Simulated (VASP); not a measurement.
Input of a VASP 6.6.1 run:

The input INCAR:

```
PREC     = Accurate       # precision mode
ENCUT    = 520            # plane-wave cutoff, eV
EDIFF    = 1E-6           # SCF threshold, eV
ISMEAR   = -1             # smearing method
SIGMA    = 0.1            # smearing width, eV
LREAL    = F              # projectors in reciprocal space
LASPH    = T              # aspherical terms in the spheres
NELM     = 100            # most SCF steps
ALGO     = Normal         # electronic algorithm
ISIF     = 2              # what is computed and relaxed
LWAVE    = F              # write WAVECAR
LCHARG   = F              # write CHGCAR
NBANDS   = 12             # bands
```

File KPOINTS:

```
regular mesh
0
Gamma
  26 26 26
```

The input POSCAR:

```
Cr
1.0
   -1.3754050014      1.3754050014      1.3754050014
    1.3754050014     -1.3754050014      1.3754050014
    1.3754050014      1.3754050014     -1.3754050014
Cr
1
Direct
    0.0000000000      0.0000000000      0.0000000000
```

Potentials or basis: VASP PAW LDA potentials, release 64 (Cr_pv).

The run is started by

```bash
$ cat potpaw_LDA.64/Cr_pv/POTCAR > POTCAR
$ mpirun -np 1 vasp_std > vasp.out
```

Question: Estimate the pressure.

Answer: 13.6 GPa.

Question: Predict the band gap on the k mesh.

Answer: Zero (band 6 reaches 15.22 eV, above the bottom of band 7 at 11.30 eV).

Caveat: the run has no spin polarisation. Spin polarisation is off, so any magnetic state and its effect on volume and gap are missing.

The LDA single point behind this took 28 s of wall time on one MPI rank of Intel Xeon Platinum 8488C (Sapphire Rapids). The host was shared, so the time is rough.
